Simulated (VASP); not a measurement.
A run of VASP 6.6.1:

INCAR

```
PREC     = Accurate       # precision mode
ENCUT    = 600            # plane-wave cutoff, eV
EDIFF    = 1E-7           # SCF threshold, eV
ISMEAR   = 0              # smearing method
SIGMA    = 0.2            # smearing width, eV
LREAL    = F              # projectors in reciprocal space
LASPH    = T              # aspherical terms in the spheres
NELM     = 120            # most SCF steps
ALGO     = Normal         # electronic algorithm
ISIF     = 3              # what is computed and relaxed
LWAVE    = F              # write WAVECAR
LCHARG   = F              # write CHGCAR
GGA      = PE             # functional
IBRION   = 2              # ionic algorithm
NSW      = 36             # ionic steps
EDIFFG   = -0.08          # ionic threshold
GGA_COMPAT= F            
NELMIN   = 4
```

Contents of KPOINTS:

```
Automatic mesh
0
Gamma
  5 5 5
```

POSCAR

```
Cd3O
1.0
   -2.7423485000      2.7423485000      2.7423485000
    2.7423485000     -2.7423485000      2.7423485000
    2.7423485000      2.7423485000     -2.7423485000
Cd O
3 1
Direct
    0.0000000000      0.5000000000      0.5000000000
    0.5000000000      0.0000000000      0.5000000000
    0.5000000000      0.5000000000      0.0000000000
    0.0000000000      0.0000000000      0.0000000000
```

Potentials or basis: VASP PAW PBE potentials, release 64 (Cd, O).

Launch:

```sh
$ cat potpaw_PBE.64/Cd/POTCAR potpaw_PBE.64/O/POTCAR > POTCAR
$ mpirun -np 1 vasp_std > vasp.out
```

Hardware: 1 thread of Intel Xeon 8481C (shared host).

Estimate the wall time of this run.

It took 37 s on 1 thread of Intel Xeon 8481C, on a shared host, peak memory 0.25 GiB. Counts: scf iterations 27, k points 10, ion steps 2.
